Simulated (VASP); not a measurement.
Crystal: ZrTa2N4.

```
Zr Ta N
1.0
    -2.99994    2.99994    2.42642
     2.99994   -2.99994    2.42642
     2.99994    2.99994   -2.42642
Zr Ta N
1 2 4
Direct
  0.00000 0.00000 0.00000
  0.25000 0.75000 0.50000
  0.75000 0.25000 0.50000
  0.30299 0.69701 0.00000
  0.69701 0.30299 0.00000
  0.69701 0.69701 0.39402
  0.30299 0.30299 0.60598
```

The cell was generated, and may not be a known phase.

* Program: VASP 6.6.1
* Task: relaxation of cell and atoms
* Functional: PBE
* Potentials or basis: VASP PAW PBE potentials, release 64 (Zr_sv, Ta_pv, N)
* Cutoff: 600 eV
* k mesh: 3 × 3 × 3
* Occupations: gaussian, width 0.15 eV
* Spin: no spin polarisation

At the start: pressure -18.3 GPa; volume 12.48 Å³/atom.

Q: How do energy, volume and symmetry change on relaxing?

A: Over 10 steps the energy falls by 662.6 meV/atom and the volume is 11.58 Å³/atom (-7.2 %); space group I4/mmm (No. 139, to 0.1 Å) before and after.

Step by step:
| step | energy change (eV) | largest force (eV/Å) | pressure (GPa) | volume (Å³) |
| --- | --- | --- | --- | --- |
| 1 | 0.0000 | 2.2236 | -18.31 | 87.35 |
| 2 | -2.6598 | 2.6171 | 35.28 | 69.64 |
| 3 | -2.8447 | 2.8243 | 19.69 | 72.68 |
| 4 | -4.0372 | 0.7736 | 12.48 | 78.02 |
| 5 | -4.2495 | 0.6118 | 11.70 | 76.70 |
| 6 | -4.4125 | 0.9828 | -12.57 | 85.20 |
| 7 | -4.5427 | 0.8263 | -4.09 | 81.60 |
| 8 | -4.6338 | 0.0600 | 1.50 | 80.54 |
| 9 | -4.6368 | 0.0672 | 0.61 | 80.70 |
| 10 | -4.6382 | 0.0155 | -0.15 | 81.07 |

Final structure:
```xyz
7
Lattice="-2.7401 2.7401 2.6995 2.7401 -2.7401 2.6995 2.7401 2.7401 -2.6995" Properties=species:S:1:pos:R:3 pbc="T T T"
Zr    5.4802    0.0000    0.0000
Ta    2.7401    0.0000    1.3498
Ta    0.0000    2.7401    1.3498
N     1.2750   -1.2750    2.6995
N    -1.2750    1.2750    2.6995
N     1.2750    1.2750    2.6995
N     1.4651    1.4651    0.0000
```

Caveat: the k points lie up to 0.54 Å⁻¹ apart in the final cell.

The PBE cell relaxation behind this (7 atoms in its input) took 4.7 min of wall time on one MPI rank of Intel Xeon 8481C. Command: `mpirun -np 1 vasp_std > vasp.out`. The host was shared with other jobs, which can slow a run.
